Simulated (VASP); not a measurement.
# CsBr (Pm-3m) in VASP: a series of runs

Runs on CsBr. Level: PBEsol. Tasks: single point.

Everything below comes from runs of VASP 6.6.1. Logs are shortened: lines on timing, memory, paths and dates and some standing lists are left out, and cuts for length are marked.

**1. The cell of the first run**

Symmetry: Pm-3m, No. 221, cubic system. The conventional cell has a = 4.134 Å, b = 4.134 Å, c = 4.134 Å, α = 90.00°, β = 90.00°, γ = 90.00°. Within 4.7 Å of Cs (site symmetry m-3m) lie 8 Br at 3.58 Å and 6 Cs at 4.13 Å. Within 4.7 Å of Br (site symmetry m-3m) lie 8 Cs at 3.58 Å and 6 Br at 4.13 Å.

**2. Single point, PBEsol**

The input, INCAR:

```
PREC     = Accurate       # precision mode
ENCUT    = 500            # plane-wave cutoff, eV
EDIFF    = 1E-6           # SCF threshold, eV
ISMEAR   = 0              # smearing method
SIGMA    = 0.05           # smearing width, eV
LREAL    = False          # projectors in reciprocal space
LASPH    = True           # aspherical terms in the spheres
NELM     = 120            # most SCF steps
ALGO     = Normal         # electronic algorithm
ISIF     = 2              # what is computed and relaxed
LWAVE    = False          # write WAVECAR
LCHARG   = False          # write CHGCAR
GGA      = PS             # functional
NBANDS   = 15             # bands
GGA_COMPAT= False
```

The input, KPOINTS:

```
regular mesh
0
Gamma
  6 6 6
```

The input, POSCAR:

```
CsBr
1.0
    4.1342037484      0.0000000000      0.0000000000
    0.0000000000      4.1342037484      0.0000000000
    0.0000000000      0.0000000000      4.1342037484
Cs Br
1 1
Direct
    0.0000000000      0.0000000000      0.0000000000
    0.5000000000      0.5000000000      0.5000000000
```

Potentials or basis: VASP PAW PBE potentials, release 64 (Cs_sv, Br).

On the command line:

```bash
cat potpaw_PBE.64/Cs_sv/POTCAR potpaw_PBE.64/Br/POTCAR > POTCAR
mpirun -np 1 vasp_std > vasp.out
```

OUTCAR:

```text
PREC = Accurate
   ENCUT = 500
   EDIFF = 1E-6
   ISMEAR = 0
   LREAL = False
   LASPH = True
   NELM = 120
   ISIF = 2
   GGA = PS

 ion  position               nearest neighbor table
   1  0.000  0.000  0.000-
   2  0.500  0.500  0.500-

  LATTYP: Found a simple cubic cell.
 ALAT       =     4.1342037484

  Lattice vectors:

 A1 = (   4.1342037484,   0.0000000000,   0.0000000000)
 A2 = (   0.0000000000,   4.1342037484,   0.0000000000)
 A3 = (   0.0000000000,   0.0000000000,   4.1342037484)

Analysis of symmetry for initial positions (statically):
=====================================================================
 Subroutine PRICEL returns:
 Original cell was already a primitive cell.

 Routine SETGRP: Setting up the symmetry group for a
 simple cubic supercell.

 Subroutine GETGRP returns: Found 48 space group operations
 (whereof 48 operations were pure point group operations)
 out of a pool of 48 trial point group operations.

The static configuration has the point symmetry O_h .

Analysis of symmetry for dynamics (positions and initial velocities):
=====================================================================
 Subroutine PRICEL returns:
 Original cell was already a primitive cell.

 Routine SETGRP: Setting up the symmetry group for a
 simple cubic supercell.

 Subroutine GETGRP returns: Found 48 space group operations
 (whereof 48 operations were pure point group operations)
 out of a pool of 48 trial point group operations.

The dynamic configuration has the point symmetry O_h .

 Subroutine INISYM returns: Found 48 space group operations
 (whereof 48 operations are pure point group operations),
 and found     1 'primitive' translations

----------------------------------------------------------------------------------------

                                     Primitive cell

  volume of cell :      70.6603

  direct lattice vectors                    reciprocal lattice vectors
     4.134203748  0.000000000  0.000000000     0.241884547  0.000000000  0.000000000
     0.000000000  4.134203748  0.000000000     0.000000000  0.241884547  0.000000000
     0.000000000  0.000000000  4.134203748     0.000000000  0.000000000  0.241884547

  length of vectors
     4.134203748  4.134203748  4.134203748     0.241884547  0.241884547  0.241884547

  position of ions in fractional coordinates (direct lattice)
     0.000000000  0.000000000  0.000000000
     0.500000000  0.500000000  0.500000000

  ion indices of the primitive-cell ions
   primitive index   ion index
                 1           1
                 2           2

----------------------------------------------------------------------------------------

 KPOINTS: regular mesh

Automatic generation of k-mesh.
 Grid dimensions read from file:
 generate k-points for:    6    6    6

 Generating k-lattice:

  Cartesian coordinates                     Fractional coordinates (reciprocal lattice)
     0.040314091  0.000000000  0.000000000     0.166666667  0.000000000  0.000000000
     0.000000000  0.040314091  0.000000000     0.000000000  0.166666667  0.000000000
     0.000000000  0.000000000  0.040314091     0.000000000  0.000000000  0.166666667

  Length of vectors
     0.040314091  0.040314091  0.040314091

  Shift w.r.t. Gamma in fractional coordinates (k-lattice)
     0.000000000  0.000000000  0.000000000

 Subroutine IBZKPT returns following result:
 ===========================================

 Found     20 irreducible k-points:

 Following reciprocal coordinates:
            Coordinates               Weight
  0.000000  0.000000  0.000000      1.000000
  0.166667  0.000000  0.000000      6.000000
  0.333333  0.000000  0.000000      6.000000
  0.500000  0.000000  0.000000      3.000000
  0.166667  0.166667  0.000000     12.000000
  0.333333  0.166667  0.000000     24.000000
[... 12 lines left out ...]
  0.500000  0.500000  0.333333      6.000000
  0.500000  0.500000  0.500000      1.000000
   k-points           NKPTS =     20   k-points in BZ     NKDIM =     20   number of bands    NBANDS=     15
   number of dos      NEDOS =    301   number of ions     NIONS =      2
   total plane-waves  NPLWV =  27000
   dimension x,y,z NGX =    30 NGY =   30 NGZ =   30
   dimension x,y,z NGXF=    60 NGYF=   60 NGZF=   60
   ions per type =               1   1
   NGX,Y,Z   is equivalent  to a cutoff of  12.06, 12.06, 12.06 a.u.
   NGXF,Y,Z  is equivalent  to a cutoff of  24.13, 24.13, 24.13 a.u.
 SYSTEM =  unknown system
   PREC   = accura    normal or accurate (medium, high low for compatibility)
   ISTART =      0    job   : 0-new  1-cont  2-samecut
   ICHARG =      2    charge: 1-file 2-atom 10-const
   ISPIN  =      1    spin polarized calculation?
   LNONCOLLINEAR =      F non collinear calculations
   LSORBIT =      F    spin-orbit coupling
   LASPH  =      T    aspherical Exc in radial PAW
   ENCUT  =  500.0 eV  36.75 Ry    6.06 a.u.   7.54  7.54  7.54*2*pi/ulx,y,z
   NELM   =    120;   NELMIN=  2; NELMDL= -5     # of ELM steps
   EDIFF  = 0.1E-05   stopping-criterion for ELM
   LREAL  =      F    real-space projection
   EDIFFG = 0.1E-04   stopping-criterion for IOM
   NSW    =      0    number of steps for IOM
   IBRION =     -1    ionic relax: 0-MD 1-quasi-New 2-CG
   NFREE  =      0    steps in history (QN), initial steepest desc. (CG)
   ISIF   =      2    stress and relaxation
   ISYM   =      2    0-nonsym 1-usesym 2-fastsym
   POTIM  = 0.5000    time-step for ionic-motion
   TEBEG  =    0.0;   TEEND  =   0.0 temperature during run
   PSTRESS=    0.0 pullay stress
   NELECT =      16.0000    total number of electrons
   NUPDOWN=      -1.0000    fix difference up-down
   EMIN   =  10.00;   EMAX   =-10.00  energy-range for DOS
   EFERMI =   0.00;   METHOD = LEGACY
   ISMEAR =     0;   SIGMA  =   0.05  broadening in eV -4-tet -1-fermi 0-gaus
   EFERMI_NEDOS =   21; number of points for ismear=-14 and -15
   IALGO  =     38    algorithm
   IMIX   =      4    mixing-type and parameters
     AMIX     =   0.40;   BMIX     =  1.00
     AMIX_MAG =   1.60;   BMIX_MAG =  1.00
  volume/ion in A,a.u.               =      35.33       238.42
  Fermi-wavevector in a.u.,A,eV,Ry     =   0.997829  1.885624 13.546824  0.995663
  Thomas-Fermi vector in A             =   2.130012
   LORBIT       =      0    0 simple, 1 ext, 2 COOP (PROOUT), +10 PAW based schemes
   GGA     = PS    functional components
   LHFCALC =     F    Hartree Fock is set to
   AEXX    =    0.0000 exact exchange contribution
   IVDW    =     0    specifies the selected vdW correction
   LEPSILON=     F    determine dielectric tensor
   LRPA    =     F    only Hartree local field effects (RPA)
 non-spin polarized calculation
 Gauss-broadening in eV      SIGMA  =   0.05
  energy-cutoff  :      500.00
  volume of cell :       70.66
 maximum number of plane-waves:      1856
   NGX = 15   NGY = 15   NGZ = 15

 number of electron      16.0000002 magnetization

 Free energy of the ion-electron system (eV)
  ---------------------------------------------------
  ext. energy  EPLUGINS =         0.00000000
  ---------------------------------------------------
  free energy    TOTEN  =        -6.31940673 eV

  energy without entropy =       -6.31940673  energy(sigma->0) =       -6.31940673

 E-fermi :   0.4734     XC(G=0):  -8.7785

 val. band max:        0.2043642811   @ k =   0.0000   0.0000   0.0000
 cond. band min:       4.8104609503   @ k =   0.0000   0.0000   0.0000
 fundamental gap:      4.6060966692
 Fermi energy:         0.4734167565

 k-point     1 :       0.0000    0.0000    0.0000
  band No.  band energies     occupation
      1     -19.4652      2.00000
      2     -12.3618      2.00000
      3      -5.9880      2.00000
      4      -5.9880      2.00000
      5      -5.9880      2.00000
      6       0.2044      2.00000
      7       0.2044      2.00000
      8       0.2044      2.00000
      9       4.8105      0.00000
     10       4.8105      0.00000
     11       4.9453      0.00000
     12       9.6048      0.00000
     13       9.6048      0.00000
     14       9.6048      0.00000
     15      12.6099      0.00000

 k-point     2 :       0.1667    0.0000    0.0000
  band No.  band energies     occupation
      1     -19.4434      2.00000
      2     -12.3747      2.00000
      3      -6.1219      2.00000
      4      -5.9477      2.00000
      5      -5.9477      2.00000
      6      -0.3153      2.00000
      7       0.1235      2.00000
      8       0.1235      2.00000
      9       5.0107      0.00000
     10       5.5361      0.00000
     11       5.7055      0.00000
     12       9.4424      0.00000
     13       9.4424      0.00000
     14       9.7722      0.00000
     15      11.0127      0.00000

 k-point     3 :       0.3333    0.0000    0.0000
  band No.  band energies     occupation
      1     -19.3989      2.00000
      2     -12.4045      2.00000
      3      -6.3521      2.00000
      4      -5.8639      2.00000
      5      -5.8639      2.00000
      6      -1.1124      2.00000
      7      -0.0447      2.00000
      8      -0.0447      2.00000
      9       5.5512      0.00000
     10       7.1082      0.00000
     11       7.2856      0.00000
     12       9.1906      0.00000
     13       9.3585      0.00000
     14       9.3585      0.00000
     15      10.1970      0.00000
[... 271 lines left out ...]
 k-point    19 :       0.5000    0.5000    0.3333
  band No.  band energies     occupation
      1     -19.2539      2.00000
      2     -12.1568      2.00000
      3      -6.6022      2.00000
      4      -6.6022      2.00000
      5      -6.3400      2.00000
      6      -1.1146      2.00000
      7      -1.1146      2.00000
      8      -1.0381      2.00000
      9       8.0812      0.00000
     10       8.1178      0.00000
     11       8.2975      0.00000
     12       8.2975      0.00000
     13      10.6290      0.00000
     14      10.6290      0.00000
     15      12.2439      0.00000

 k-point    20 :       0.5000    0.5000    0.5000
  band No.  band energies     occupation
      1     -19.2370      2.00000
      2     -12.1278      2.00000
      3      -6.5227      2.00000
      4      -6.5227      2.00000
      5      -6.5227      2.00000
      6      -1.3370      2.00000
      7      -1.3370      2.00000
      8      -1.3370      2.00000
      9       8.9725      0.00000
     10       8.9725      0.00000
     11       8.9725      0.00000
     12       9.7729      0.00000
     13       9.7729      0.00000
     14       9.7729      0.00000
     15      12.3111      0.00000

------------------------ aborting loop because EDIFF is reached ----------------------------------------

  FORCE on cell =-STRESS in cart. coord.  units (eV):
  Direction    XX          YY          ZZ          XY          YZ          ZX
  --------------------------------------------------------------------------------------
  -------------------------------------------------------------------------------------
  Total        0.7018196      0.7018196      0.7018196      0.0000000      0.0000000     -0.0000000
  in kB       15.9133066     15.9133066     15.9133066      0.0000000      0.0000000     -0.0000000
  external PRESSURE =      15.9133066 kB  Pullay stress =       0.0000000 kB

 VOLUME and BASIS-vectors are now :
 -----------------------------------------------------------------------------
  energy-cutoff  :      500.00
  volume of cell :       70.66
      direct lattice vectors                 reciprocal lattice vectors
     4.134203748  0.000000000  0.000000000     0.241884547  0.000000000  0.000000000
     0.000000000  4.134203748  0.000000000     0.000000000  0.241884547  0.000000000
     0.000000000  0.000000000  4.134203748     0.000000000  0.000000000  0.241884547

 POSITION                                       TOTAL-FORCE (eV/Angst)
 -----------------------------------------------------------------------------------
      0.00000      0.00000      0.00000         0.000000      0.000000      0.000000
      2.06710      2.06710      2.06710         0.000000      0.000000      0.000000
 -----------------------------------------------------------------------------------
    total drift:                                0.000000      0.000000     -0.000000

  FREE ENERGIE OF THE ION-ELECTRON SYSTEM (eV)
  ---------------------------------------------------
  free  energy   TOTEN  =        -6.3194067308 eV

  energy  without entropy=       -6.3194067308  energy(sigma->0) =       -6.31940673
```

Wall time 24 s (1 thread of Intel Xeon 8259CL, shared host); peak memory 0.17 GiB.

Results:

```
Free energy            : -6.3194 eV
Pressure               : 1.6 GPa
Band gap on the k mesh : 4.61 eV, direct
```

Caveat: the PAW data sets were made with another functional, which shifts forces and pressure a little; spin-orbit coupling is left out, which moves the levels of the heavy elements. A k mesh can miss the band edges.

**3. Single point, PBEsol**

This run uses another cell than the first one, of 36.24 Å³/atom, 1.026 times its volume.

The input, INCAR:

```
SYSTEM = CsBr
ALGO = Normal
EDIFF = 1E-6
ENCUT = 500
GGA = PS
GGA_COMPAT = .False.
ISIF = 2
ISMEAR = 0
LASPH = .True.
LCHARG = .True.
LELF = .True.
LREAL = .False.
LVHAR = .True.
LWAVE = .False.
NBANDS = 15
NELM = 120
PREC = Accurate
SIGMA = 0.05
```

The input, KPOINTS:

```
k-points
0
Gamma
  6 6 6
  0 0 0
```

The input, POSCAR:

```
CsBr
1.0
    4.1693974829      0.0000000000      0.0000000000
    0.0000000000      4.1693974829      0.0000000000
    0.0000000000      0.0000000000      4.1693974829
Cs Br
1 1
Direct
    0.0000000000      0.0000000000      0.0000000000
    0.5000000000      0.5000000000      0.5000000000
```

Potentials or basis: VASP PAW PBE potentials, release 64 (Cs_sv, Br).

On the command line:

```bash
cat potpaw_PBE.64/Cs_sv/POTCAR potpaw_PBE.64/Br/POTCAR > POTCAR
mpirun -np 1 vasp_std > vasp.out
```

OUTCAR:

```text
SYSTEM = CsBr
   EDIFF = 1E-6
   ENCUT = 500
   GGA = PS
   ISIF = 2
   ISMEAR = 0
   LASPH = .True.
   LREAL = .False.
   NELM = 120
   PREC = Accurate

 ion  position               nearest neighbor table
   1  0.000  0.000  0.000-
   2  0.500  0.500  0.500-

  LATTYP: Found a simple cubic cell.
 ALAT       =     4.1693974829

  Lattice vectors:

 A1 = (   4.1693974829,   0.0000000000,   0.0000000000)
 A2 = (   0.0000000000,   4.1693974829,   0.0000000000)
 A3 = (   0.0000000000,   0.0000000000,   4.1693974829)

Analysis of symmetry for initial positions (statically):
=====================================================================
 Subroutine PRICEL returns:
 Original cell was already a primitive cell.

 Routine SETGRP: Setting up the symmetry group for a
 simple cubic supercell.

 Subroutine GETGRP returns: Found 48 space group operations
 (whereof 48 operations were pure point group operations)
 out of a pool of 48 trial point group operations.

The static configuration has the point symmetry O_h .

Analysis of symmetry for dynamics (positions and initial velocities):
=====================================================================
 Subroutine PRICEL returns:
 Original cell was already a primitive cell.

 Routine SETGRP: Setting up the symmetry group for a
 simple cubic supercell.

 Subroutine GETGRP returns: Found 48 space group operations
 (whereof 48 operations were pure point group operations)
 out of a pool of 48 trial point group operations.

The dynamic configuration has the point symmetry O_h .

 Subroutine INISYM returns: Found 48 space group operations
 (whereof 48 operations are pure point group operations),
 and found     1 'primitive' translations

----------------------------------------------------------------------------------------

                                     Primitive cell

[... 112 lines left out ...]
   AEXX    =    0.0000 exact exchange contribution
   IVDW    =     0    specifies the selected vdW correction
   LEPSILON=     F    determine dielectric tensor
   LRPA    =     F    only Hartree local field effects (RPA)
 non-spin polarized calculation
 Gauss-broadening in eV      SIGMA  =   0.05
  energy-cutoff  :      500.00
  volume of cell :       72.48
 maximum number of plane-waves:      1856
   NGX = 15   NGY = 15   NGZ = 15

 number of electron      16.0000001 magnetization

 Free energy of the ion-electron system (eV)
  ---------------------------------------------------
  ext. energy  EPLUGINS =         0.00000000
  ---------------------------------------------------
  free energy    TOTEN  =        -6.33435083 eV

  energy without entropy =       -6.33435083  energy(sigma->0) =       -6.33435083

 E-fermi :   0.3253     XC(G=0):  -8.6595

 val. band max:        0.0493454309   @ k =   0.0000   0.0000   0.0000
 cond. band min:       4.6860688703   @ k =   0.0000   0.0000   0.0000
 fundamental gap:      4.6367234393
 Fermi energy:         0.3252753125

 k-point     1 :       0.0000    0.0000    0.0000
  band No.  band energies     occupation
      1     -19.6318      2.00000
      2     -12.4700      2.00000
      3      -6.1685      2.00000
      4      -6.1685      2.00000
      5      -6.1685      2.00000
      6       0.0493      2.00000
      7       0.0493      2.00000
      8       0.0493      2.00000
      9       4.6861      0.00000
     10       4.7083      0.00000
     11       4.7083      0.00000
     12       9.3837      0.00000
     13       9.3837      0.00000
     14       9.3837      0.00000
[... 329 lines left out ...]
      2     -12.2483      2.00000
      3      -6.6729      2.00000
      4      -6.6729      2.00000
      5      -6.6729      2.00000
      6      -1.4078      2.00000
      7      -1.4078      2.00000
      8      -1.4078      2.00000
      9       8.6962      0.00000
     10       8.6962      0.00000
     11       8.6962      0.00000
     12       9.4894      0.00000
     13       9.4894      0.00000
     14       9.4894      0.00000
     15      11.9905      0.00000

------------------------ aborting loop because EDIFF is reached ----------------------------------------

  FORCE on cell =-STRESS in cart. coord.  units (eV):
  Direction    XX          YY          ZZ          XY          YZ          ZX
  --------------------------------------------------------------------------------------
  -------------------------------------------------------------------------------------
  Total        0.4618003      0.4618003      0.4618003     -0.0000000     -0.0000000     -0.0000000
  in kB       10.2081003     10.2081003     10.2081003     -0.0000000     -0.0000000     -0.0000000
  external PRESSURE =      10.2081003 kB  Pullay stress =       0.0000000 kB

 VOLUME and BASIS-vectors are now :
 -----------------------------------------------------------------------------
  energy-cutoff  :      500.00
  volume of cell :       72.48
      direct lattice vectors                 reciprocal lattice vectors
     4.169397483  0.000000000  0.000000000     0.239842808  0.000000000  0.000000000
     0.000000000  4.169397483  0.000000000     0.000000000  0.239842808  0.000000000
     0.000000000  0.000000000  4.169397483     0.000000000  0.000000000  0.239842808

 POSITION                                       TOTAL-FORCE (eV/Angst)
 -----------------------------------------------------------------------------------
      0.00000      0.00000      0.00000         0.000000      0.000000      0.000000
      2.08470      2.08470      2.08470         0.000000      0.000000      0.000000
 -----------------------------------------------------------------------------------
    total drift:                                0.000000      0.000000     -0.000000

  FREE ENERGIE OF THE ION-ELECTRON SYSTEM (eV)
  ---------------------------------------------------
  free  energy   TOTEN  =        -6.3343508289 eV

  energy  without entropy=       -6.3343508289  energy(sigma->0) =       -6.33435083
```

Wall time 25 s (1 thread of Intel Xeon 8259CL, shared host); peak memory 0.17 GiB.

What came out:

```yaml
Free_energy: -6.3344 eV
Pressure: 1.0 GPa
Band_gap_on_the_k_mesh: 4.64 eV, direct
```

Caveat: the PAW data sets were made with another functional, which shifts forces and pressure a little; spin-orbit coupling is left out, which moves the levels of the heavy elements. A k mesh can miss the band edges.

(Part 1 of 2 ends here.)
